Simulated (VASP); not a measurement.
Li:

```xyz
1
Lattice="2.8577 0.0000 0.0000 0.0000 2.8577 0.0000 0.0000 0.0000 2.8577" Properties=species:S:1:pos:R:3 pbc="T T T"
Li    0.0000    0.0000    0.0000
```

This isn't the form of Li at room conditions, which is bcc.

* Program: VASP 6.6.1
* Task: relaxation of cell and atoms
* Functional: PBEsol
* Potentials or basis: VASP PAW PBE potentials, release 64 (Li_sv)
* Cutoff: 750 eV
* k mesh: 11 × 11 × 11
* Occupations: fermi-dirac, width 0.1 eV
* Spin: no spin polarisation

At the start: pressure -1.4 GPa; volume 23.34 Å³/atom.

Task: How do energy, volume and symmetry change on relaxing?

Result: Over 4 steps the energy falls by 14.6 meV/atom and the volume is 20.26 Å³/atom (-13.2 %); space group Pm-3m (No. 221, to 0.1 Å) before and after.

Step by step:
```csv
step,energy change (eV),largest force (eV/Å),pressure (GPa),volume (Å³)
1,0.0000,0.0000,-1.40,23.34
2,-0.0055,0.0000,-1.16,22.66
3,-0.0137,0.0000,-0.40,21.01
4,-0.0146,0.0000,0.03,20.26
```

Final structure:
```
Li
1.0
     2.72605    0.00000    0.00000
     0.00000    2.72605    0.00000
     0.00000    0.00000    2.72605
Li
1
Direct
  0.00000 0.00000 0.00000
```

Caveat: the PAW data sets were made with another functional, which shifts forces and pressure a little.

Cost: the PBEsol cell relaxation behind this took 12 s (wall time) on one MPI rank of Intel Xeon 8481C. Launch command: `mpirun -np 1 vasp_std > vasp.out`. The host was shared with other jobs, which can slow a run.
